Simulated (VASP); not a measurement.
# Ta3Si3N: single point with PBE

Ta3Si3N:

```
CELL_PARAMETERS angstrom
3.52238 0.00000 0.00000
0.00000 3.52238 0.00000
0.00000 0.00000 9.75017
ATOMIC_POSITIONS crystal
Ta 0.50000 0.50000 0.24464
Ta 0.50000 0.50000 0.75536
Ta 0.00000 0.00000 0.00000
Si 0.00000 0.00000 0.32676
Si 0.00000 0.00000 0.67324
Si 0.50000 0.50000 0.00000
N 0.00000 0.00000 0.50000
```

The cell was generated, and may not be a known phase.

| Item | Value |
| --- | --- |
| Program | VASP 6.6.1 |
| Task | single point |
| Functional | PBE |
| Potentials or basis | VASP PAW PBE potentials, release 64 (Ta_pv, Si, N) |
| Cutoff | 600 eV |
| k mesh | 3 × 3 × 2 |
| Occupations | gaussian, width 0.15 eV |
| Spin | no spin polarisation |

The pressure is 0.0 GPa. The largest force is 0.022 eV/Å and the band gap on the k mesh is zero (bands 25 and 26 overlap by 0.10 eV).

Forces in eV/Å, atoms in the order of the input:
```
Ta   0.000  0.000  0.022
Ta   0.000  0.000 -0.022
Ta   0.000  0.000  0.000
Si   0.000  0.000 -0.014
Si   0.000  0.000  0.014
Si   0.000  0.000  0.000
N    0.000  0.000  0.000
```

Stress tensor (GPa, compression positive):
```
-0.16  0.00  0.00
 0.00 -0.16  0.00
 0.00  0.00  0.29
```

Levels at points of the mesh, in eV from the Fermi level:
```tsv
k point	band 22	band 23	band 24	band 25	band 26	band 27	band 28	band 29
(0.00, 0.00, 0.00)	-0.33	-0.33	-0.14	-0.14	-0.07	0.32	0.91	0.91
(0.00, 0.00, 0.50)	-0.46	-0.24	-0.15	-0.15	-0.07	0.26	0.67	1.47
```

It took 42 s on 1 thread of Intel Xeon 8481C, with other jobs on the host, peak memory 0.25 GiB.

Caveat: the k points lie up to 0.59 Å⁻¹ apart; spin-orbit coupling is left out, which moves the levels of the heavy elements.
